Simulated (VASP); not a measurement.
Set up this calculation in VASP 6.6.1, as the native input.

```
Task                   : single point
Functional             : PBE
Potentials or basis    : VASP PAW PBE potentials, release 64 (Pb_d, Se)
Cutoff                 : 500 eV
k mesh                 : 6 × 6 × 6
Occupations            : methfessel-paxton, width 0.001 eV
Spin                   : no spin polarisation
Dipole correction      : no
Further INCAR settings : ALGO = Normal; EDIFF = 1e-06; NBANDS = 20
```

The structure of PbSe2 lies in POSCAR:

```
PbSe2
1.0
    2.0150468078      1.1633878169      5.7137171036
   -2.0150468078      1.1633878169      5.7137171036
    0.0000000000     -2.3267756338      5.7137171036
Pb Se
1 2
Direct
    0.0000000000      0.0000000000      0.0000000000
    0.2362761235      0.2362761235      0.2362761235
    0.7637238765      0.7637238765      0.7637238765
```

The input as run:

INCAR

```
PREC = Accurate
ENCUT = 500
EDIFF = 1E-6
ISMEAR = 1
SIGMA = 0.001
LREAL = F
LASPH = T
NELM = 120
ALGO = Normal
ISIF = 2
LWAVE = F
LCHARG = T
GGA = PE
LELF = T
LVHAR = T
NBANDS = 20
GGA_COMPAT = F
```

KPOINTS

```
regular mesh
0
Gamma
  6 6 6
```

Potentials or basis: VASP PAW PBE potentials, release 64 (Pb_d, Se).

Command:

```sh
$ cat potpaw_PBE.64/Pb_d/POTCAR potpaw_PBE.64/Se/POTCAR > POTCAR
$ mpirun -np 1 vasp_std > vasp.out
```

Results of the run:

```
Pressure               : 2.6 GPa
Largest force          : 0.300 eV/Å
Band gap on the k mesh : zero (bands 13 and 14 overlap by 0.63 eV)
```

Caveat: semilocal functionals underestimate gaps, and a narrow one can read as zero; spin-orbit coupling is left out, which moves the levels of the heavy elements.

Run time: 79 s on 1 thread of Intel Xeon 8481C, with other jobs on the host, peak memory 0.33 GiB.
